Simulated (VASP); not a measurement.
MgC2, 3 atoms in the cell. Symmetry: Fm-3m, No. 225, cubic system. Conventional cell: a = 5.116 Å, b = 5.116 Å, c = 5.116 Å, α = 90.00°, β = 90.00°, γ = 90.00°. Within 2.9 Å of Mg (site symmetry m-3m) lie 8 C at 2.22 Å. C (site symmetry -43m) has 4 Mg at 2.22 Å and 6 C at 2.56 Å within 2.9 Å. 

| Item | Value |
| --- | --- |
| Program | VASP 6.6.1 |
| Task | relaxation of cell and atoms |
| Functional | PBE |
| Potentials or basis | VASP PAW PBE potentials, release 64 (Mg, C) |
| Cutoff | 600 eV |
| k mesh | 6 × 6 × 6 |
| Occupations | gaussian, width 0.01 eV |
| Spin | no spin polarisation |
| Dipole correction | no |
| Further INCAR settings | ALGO = Normal; EDIFF = 1e-07; IBRION = 2; EDIFFG = -0.03; NSW = 80; ISIF = 3 |

Potentials or basis: VASP PAW PBE potentials, release 64 (Mg, C).

Launch:

```sh
$ cat potpaw_PBE.64/Mg/POTCAR potpaw_PBE.64/C/POTCAR > POTCAR
$ mpirun -np 1 vasp_std > vasp.out
```

Hardware: 1 thread of Intel Xeon 8481C, on a shared host.

Estimate the wall time of this run.

Wall time 16 s on 1 thread of Intel Xeon 8481C, on a shared host, peak memory 0.16 GiB. Counts: scf iterations 13, k points 16, ion steps 1.
